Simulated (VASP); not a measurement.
Set up this calculation in VASP 6.6.1, as the native input.

- Task: single point
- Functional: PBE
- Potentials or basis: VASP PAW PBE potentials, release 64 (Ir, Rh_pv)
- Cutoff: 500 eV
- k mesh: 12 × 12 × 12
- Occupations: fermi-dirac, width 0.15 eV
- Spin: no spin polarisation
- Dipole correction: no
- Further INCAR settings: ALGO = Normal; EDIFF = 1e-06; NBANDS = 42

The structure of IrRh4 lies in POSCAR:

```
IrRh4
1.0
   -3.0364756921      3.0364756921      1.9203892771
    3.0364756921     -3.0364756921      1.9203892771
    3.0364756921      3.0364756921     -1.9203892771
Ir Rh
1 4
Direct
    0.0000000000      0.0000000000      0.0000000000
    0.2009533841      0.6013713374      0.8023247215
    0.7990466159      0.3986286626      0.1976752785
    0.6013713374      0.7990466159      0.4004179533
    0.3986286626      0.2009533841      0.5995820467
```

The input as run:

INCAR

```
SYSTEM = IrRh4
ALGO = Normal
EDIFF = 1E-6
ENCUT = 500
GGA = PE
GGA_COMPAT = .FALSE.
ISIF = 2
ISMEAR = -1
LASPH = .TRUE.
LCHARG = .TRUE.
LELF = .TRUE.
LREAL = .FALSE.
LVHAR = .TRUE.
LWAVE = .FALSE.
NBANDS = 42
NELM = 120
PREC = Accurate
SIGMA = 0.15
```

KPOINTS

```
k-points
0
G
  12 12 12
  0 0 0
```

Potentials or basis: VASP PAW PBE potentials, release 64 (Ir, Rh_pv).

Launch:

```sh
$ cat potpaw_PBE.64/Ir/POTCAR potpaw_PBE.64/Rh_pv/POTCAR > POTCAR
$ mpirun -np 1 vasp_std > vasp.out
```

It gave:

* Pressure: 0.1 GPa
* Largest force: 0.010 eV/Å
* Band gap on the k mesh: zero (an odd number of electrons rules out a gap without spin polarisation)

Caveat: spin-orbit coupling is left out, which moves the levels of the heavy elements.

Run time: 18 min on 1 thread of Intel Xeon 8259CL, with other jobs on the host, peak memory 0.61 GiB.
